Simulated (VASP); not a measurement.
## SiNi2: single point with PBEsol

The system is SiNi2.

```
Si Ni
1.0
     3.86846    0.00000    0.00000
    -1.93423    3.35019    0.00000
     0.00000    0.00000    4.91699
Si Ni
2 4
Direct
  0.33333 0.66667 0.75000
  0.66667 0.33333 0.25000
  0.00000 0.00000 0.00000
  0.00000 0.00000 0.50000
  0.39303 0.69652 0.25000
  0.66667 0.33333 0.75000
```

This cell differs from its parent crystal: atom 5 (Ni) moved -0.200 Å towards its neighbour atom 2 (Si) at 2.233 Å.

```yaml
Program: VASP 6.6.1
Task: single point
Functional: PBEsol
Potentials_or_basis: VASP PAW PBE potentials, release 64 (Si, Ni)
Cutoff: 520 eV
k_mesh: 12 × 12 × 10
Occupations: gaussian, width 0.15 eV
Spin: no spin polarisation
Dipole_correction: no
Further_INCAR_settings: ALGO = Fast; EDIFF = 1e-07; NBANDS = 33
```

- Pressure: 2.3 GPa
- Largest force: 2.696 eV/Å
- Band gap on the k mesh: zero (bands 24 and 25 overlap by 3.13 eV)

Forces on the atoms (eV/Å):
```
Si  -0.048 -0.028  0.000
Si   1.301  0.751  0.000
Ni   0.573  0.331 -0.134
Ni   0.573  0.331  0.134
Ni  -2.334 -1.348  0.000
Ni  -0.064 -0.037  0.000
```

Stress tensor (GPa, compression positive):
```
 2.80 -0.70  0.00
-0.70  3.61  0.00
 0.00  0.00  0.53
```

Levels at points of the mesh, in eV from the Fermi level:
| k point | band 20 | band 21 | band 22 | band 23 | band 24 | band 25 | band 26 | band 27 | band 28 | band 29 |
| --- | --- | --- | --- | --- | --- | --- | --- | --- | --- | --- |
| (0.00, 0.00, 0.00) | -1.23 | -0.74 | -0.58 | 0.13 | 2.26 | 2.60 | 2.89 | 2.99 | 3.04 | 3.36 |
| (0.50, 0.00, 0.00) | -1.45 | -1.38 | -1.31 | -1.26 | -0.81 | -0.50 | 1.44 | 2.08 | 2.91 | 3.74 |
| (0.00, 0.50, 0.00) | -1.54 | -1.36 | -1.22 | -0.93 | -0.69 | -0.57 | 1.11 | 1.77 | 2.97 | 3.82 |
| (0.00, 0.00, 0.50) | -1.34 | -1.24 | -1.23 | 2.14 | 2.25 | 2.96 | 3.27 | 3.37 | 3.69 | 4.01 |
| (0.50, 0.00, 0.50) | -1.51 | -1.40 | -1.32 | -0.86 | -0.85 | 0.92 | 0.95 | 2.90 | 2.95 | 5.77 |
| (0.00, 0.50, 0.50) | -1.68 | -1.30 | -1.24 | -1.00 | -0.95 | 0.93 | 0.97 | 2.89 | 3.01 | 5.69 |

Wall time 8.6 min on 1 thread of Intel(R) Xeon(R) Platinum 8488C (Sapphire Rapids), on a shared host, peak memory 0.5 GiB.

Caveat: the cell differs from its parent crystal (atom 5 (Ni) moved -0.200 Å towards its neighbour atom 2 (Si) at 2.233 Å); the PAW data sets were made with another functional, which shifts forces and pressure a little. Spin polarisation is off, so any magnetic state and its effect on volume and gap are missing.
